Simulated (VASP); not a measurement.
# W5N in VASP: relaxation of the atoms with PBEsol

Aim: the relaxation of the atoms of W5N with PBEsol.

All numbers are computed with VASP 6.6.1; they aren't measurements. Logs are shortened: lines on timing, memory, paths and dates and some standing lists are left out, and cuts for length are marked.

### Step 1. The cell of the first run

The cell holds a slab with vacuum, 6 atoms: a = 3.154 Å, b = 3.154 Å, c = 25.309 Å, α = 90.00°, β = 90.00°, γ = 90.00°.

### Step 2. Relaxation of the atoms, PBEsol

Input file INCAR:

```
  PREC = Accurate
  ENCUT = 520
  EDIFF = 1E-6
  ISMEAR = 0
  SIGMA = 0.1
  LREAL = False
  LASPH = True
  NELM = 100
  ALGO = Normal
  ISIF = 2
  LWAVE = False
  LCHARG = False
  LDIPOL = True
  IDIPOL = 3
  DIPOL = 0.5 0.5 0.485
  GGA = PS
  IBRION = 2
  NSW = 90
  EDIFFG = -0.03
```

Input file KPOINTS:

```
regular mesh
0
Gamma
  9 9 1
```

Input file POSCAR:

```
W5N
1.0
    3.1543602768      0.0000000000      0.0000000000
    0.0000000000      3.1543602768      0.0000000000
    0.0000000000      0.0000000000     25.3087205537
W N
5 1
Selective dynamics
Direct
    0.5000000000      0.5000000000      0.3358526158  F F F
    0.0000000000      0.0000000000      0.3981702717  F F F
    0.5000000000      0.5000000000      0.4591284181  T T T
    0.0000000000      0.0000000000      0.5233039978  T T T
    0.5000000000      0.5000000000      0.5784891153  T T T
    0.0000000000      0.0000000000      0.6156304634  T T T
```

Potentials or basis: VASP PAW PBE potentials, release 64 (W_sv, N).

The run is started by

```console
$ cat potpaw_PBE.64/W_sv/POTCAR potpaw_PBE.64/N/POTCAR > POTCAR
$ mpirun -np 1 vasp_std > vasp.out
```

OUTCAR:

```text
PREC = Accurate
   ENCUT = 520
   EDIFF = 1E-6
   ISMEAR = 0
   LREAL = False
   LASPH = True
   NELM = 100
   ISIF = 2
   GGA = PS
   IBRION = 2
   NSW = 90
   EDIFFG = -0.03

 ion  position               nearest neighbor table
   1  0.500  0.500  0.336-   2 2.73   2 2.73   2 2.73   2 2.73   3 3.12
   2  0.000  0.000  0.398-   3 2.71   3 2.71   3 2.71   3 2.71   1 2.73   1 2.73   1 2.73   1 2.73
                             4 3.17
   3  0.500  0.500  0.459-   2 2.71   2 2.71   2 2.71   2 2.71   4 2.76   4 2.76   4 2.76   4 2.76
                             5 3.02   1 3.12
   4  0.000  0.000  0.523-   6 2.34   5 2.63   5 2.63   5 2.63   5 2.63   3 2.76   3 2.76   3 2.76
                             3 2.76   2 3.17
   5  0.500  0.500  0.578-   6 2.42   6 2.42   6 2.42   6 2.42   4 2.63   4 2.63   4 2.63   4 2.63
                             3 3.02
   6  0.000  0.000  0.616-   4 2.34   5 2.42   5 2.42   5 2.42   5 2.42

  LATTYP: Found a simple tetragonal cell.
 ALAT       =     3.1543602768
 C/A-ratio  =     8.0234083405

  Lattice vectors:

 A1 = (   3.1543602768,   0.0000000000,   0.0000000000)
 A2 = (   0.0000000000,   3.1543602768,   0.0000000000)
 A3 = (   0.0000000000,   0.0000000000,  25.3087205537)

Analysis of symmetry for initial positions (statically):
=====================================================================
 Subroutine PRICEL returns:
 Original cell was already a primitive cell.

 Routine SETGRP: Setting up the symmetry group for a
 simple tetragonal supercell.

 Subroutine GETGRP returns: Found  8 space group operations
 (whereof  8 operations were pure point group operations)
 out of a pool of 16 trial point group operations.

The static configuration has the point symmetry C_4v.

Analysis of symmetry for dynamics (positions and initial velocities):
=====================================================================
 Subroutine PRICEL returns:
 Original cell was already a primitive cell.

 Routine SETGRP: Setting up the symmetry group for a
 simple tetragonal supercell.

 Subroutine GETGRP returns: Found  8 space group operations
 (whereof  8 operations were pure point group operations)
 out of a pool of 16 trial point group operations.

The dynamic configuration has the point symmetry C_4v.

Analysis of constrained symmetry for selective dynamics:
[... 167 lines left out ...]
  Total       -9.7472595     -9.7472595     -2.5723528      0.0000000      0.0000000      0.0000000
  in kB      -62.0155114    -62.0155114    -16.3662182      0.0000000      0.0000000      0.0000000
  external PRESSURE =     -46.7990803 kB  Pullay stress =       0.0000000 kB
[... 21 lines left out ...]
  FREE ENERGIE OF THE ION-ELECTRON SYSTEM (eV)
  ---------------------------------------------------
  free  energy   TOTEN  =       -72.7684567828 eV

  energy  without entropy=      -72.7523937102  energy(sigma->0) =      -72.76042525

 dipolmoment           0.000000      0.000000      0.005804 electrons x Angstroem

--------------------------------------- Ionic step        2  -------------------------------------------

 number of electron      75.0000002 magnetization

------------------------ aborting loop because EDIFF is reached ----------------------------------------
[... 37 lines left out ...]
 number of electron      75.0000001 magnetization

------------------------ aborting loop because EDIFF is reached ----------------------------------------

 vacuum level on the upper side and lower side of the slab       (xc-potential included)        -0.316        -0.152

  FORCE on cell =-STRESS in cart. coord.  units (eV):
  Direction    XX          YY          ZZ          XY          YZ          ZX
  --------------------------------------------------------------------------------------
  -------------------------------------------------------------------------------------
  Total      -13.5340970    -13.5340970     -4.8760537      0.0000000     -0.0000000      0.0000000
  in kB      -86.1087105    -86.1087105    -31.0231780      0.0000000     -0.0000000      0.0000000
  external PRESSURE =     -67.7468664 kB  Pullay stress =       0.0000000 kB
[... 21 lines left out ...]
  FREE ENERGIE OF THE ION-ELECTRON SYSTEM (eV)
  ---------------------------------------------------
  free  energy   TOTEN  =       -73.7009336439 eV

  energy  without entropy=      -73.6795553731  energy(sigma->0) =      -73.69024451

[... ionic steps 4 to 9 ...]

--------------------------------------- Ionic step       10  -------------------------------------------

 number of electron      75.0000002 magnetization

------------------------ aborting loop because EDIFF is reached ----------------------------------------
[... 75 lines left out ...]
--------------------------------------- Ionic step       12  -------------------------------------------

 number of electron      75.0000001 magnetization

 dipolmoment           0.000000      0.000000     -0.045722 electrons x Angstroem

 Free energy of the ion-electron system (eV)
  ---------------------------------------------------
  ext. energy  EPLUGINS =         0.00000000
  ---------------------------------------------------
  free energy    TOTEN  =       -73.89900806 eV

  energy without entropy =      -73.86948586  energy(sigma->0) =      -73.88424696

 E-fermi :   1.2955     XC(G=0):  -5.4416

 val. band max:        1.2836208827   @ k =   0.4444   0.1111   0.0000
 cond. band min:       1.2978924089   @ k =   0.2222   0.2222   0.0000
 fundamental gap:      0.0142715263
 Fermi energy:         1.2954791019

 k-point     1 :       0.0000    0.0000    0.0000
  band No.  band energies     occupation
      1     -74.0764      2.00000
      2     -72.8436      2.00000
      3     -72.6936      2.00000
      4     -72.5865      2.00000
      5     -72.4663      2.00000
      6     -38.2061      2.00000
[... 709 lines left out ...]
     44       4.1677      0.00000
     45       4.2629      0.00000

------------------------ aborting loop because EDIFF is reached ----------------------------------------

 vacuum level on the upper side and lower side of the slab       (xc-potential included)        -0.415         0.400

  FORCE on cell =-STRESS in cart. coord.  units (eV):
  Direction    XX          YY          ZZ          XY          YZ          ZX
  --------------------------------------------------------------------------------------
  -------------------------------------------------------------------------------------
  Total      -13.0666991    -13.0666991     -2.8224502      0.0000000      0.0000000      0.0000000
  in kB      -83.1349599    -83.1349599    -17.9574262      0.0000000      0.0000000      0.0000000
  external PRESSURE =     -61.4091153 kB  Pullay stress =       0.0000000 kB
[... 21 lines left out ...]
  FREE ENERGIE OF THE ION-ELECTRON SYSTEM (eV)
  ---------------------------------------------------
  free  energy   TOTEN  =       -73.8990080581 eV

  energy  without entropy=      -73.8694858552  energy(sigma->0) =      -73.88424696

 reached required accuracy - stopping structural energy minimisation

 vacuum level on the upper side and lower side of the slab         4.782         5.613
```

OSZICAR:

```text
N       E                     dE             d eps       ncg     rms          rms(c)
DAV:   1     0.893813292301E+03    0.89381E+03   -0.46770E+04  1694   0.157E+03
DAV:   2    -0.336531570449E+02   -0.92747E+03   -0.91150E+03  1547   0.489E+02
DAV:   3    -0.772181215370E+02   -0.43565E+02   -0.42374E+02  1675   0.104E+02
DAV:   4    -0.790676277836E+02   -0.18495E+01   -0.18113E+01  1764   0.194E+01
[... 165 lines left out ...]
DAV:   4    -0.738990164558E+02    0.30253E-03   -0.94385E-04  1898   0.185E-01    0.296E-02
DAV:   5    -0.738990209735E+02   -0.45178E-05   -0.18451E-04  1765   0.923E-02    0.256E-02
DAV:   6    -0.738990083899E+02    0.12584E-04   -0.86444E-05  1775   0.693E-02    0.707E-03
DAV:   7    -0.738990083117E+02    0.78229E-07   -0.12662E-05  1498   0.278E-02    0.476E-03
DAV:   8    -0.738990080581E+02    0.25360E-06   -0.16044E-06  1011   0.119E-02
  12 F= -.73899008E+02 E0= -.73884247E+02  d E =-.146258E-03
```

Wall time 17 min (1 thread of Intel Xeon 6975P-C (Granite Rapids), shared host); peak memory 0.41 GiB.

Results:

- Free energy: -73.8990 eV
- Energy gained by relaxing: 188.4 meV/atom
- Ionic steps: 12
- Band gap on the k mesh: zero (an odd number of electrons rules out a gap without spin polarisation)

Step by step:
| step | energy change (eV) | largest force on free atoms (eV/Å) | pressure (GPa) |
| --- | --- | --- | --- |
| 1 | 0.0000 | 5.2132 | -4.68 |
| 2 | -0.9284 | 2.3161 | -6.82 |
| 3 | -0.9325 | 2.0817 | -6.77 |
| 4 | -1.1217 | 0.3568 | -6.49 |
| 5 | -1.1242 | 0.3942 | -6.41 |
| 6 | -1.1295 | 0.0649 | -6.33 |
| 7 | -1.1296 | 0.0658 | -6.32 |
| 8 | -1.1299 | 0.0520 | -6.30 |
| 9 | -1.1302 | 0.0550 | -6.23 |
| 10 | -1.1304 | 0.0429 | -6.18 |
| 11 | -1.1304 | 0.0508 | -6.17 |
| 12 | -1.1306 | 0.0200 | -6.14 |

Final structure:
```
W N
1.0
     3.15436    0.00000    0.00000
     0.00000    3.15436    0.00000
     0.00000    0.00000   25.30872
W N
5 1
Direct
  0.50000 0.50000 0.33585
  0.00000 0.00000 0.39817
  0.50000 0.50000 0.46044
  0.00000 0.00000 0.52177
  0.50000 0.50000 0.58906
  0.00000 0.00000 0.60494
```

Caveat: the PAW data sets were made with another functional, which shifts forces and pressure a little; spin-orbit coupling is left out, which moves the levels of the heavy elements.
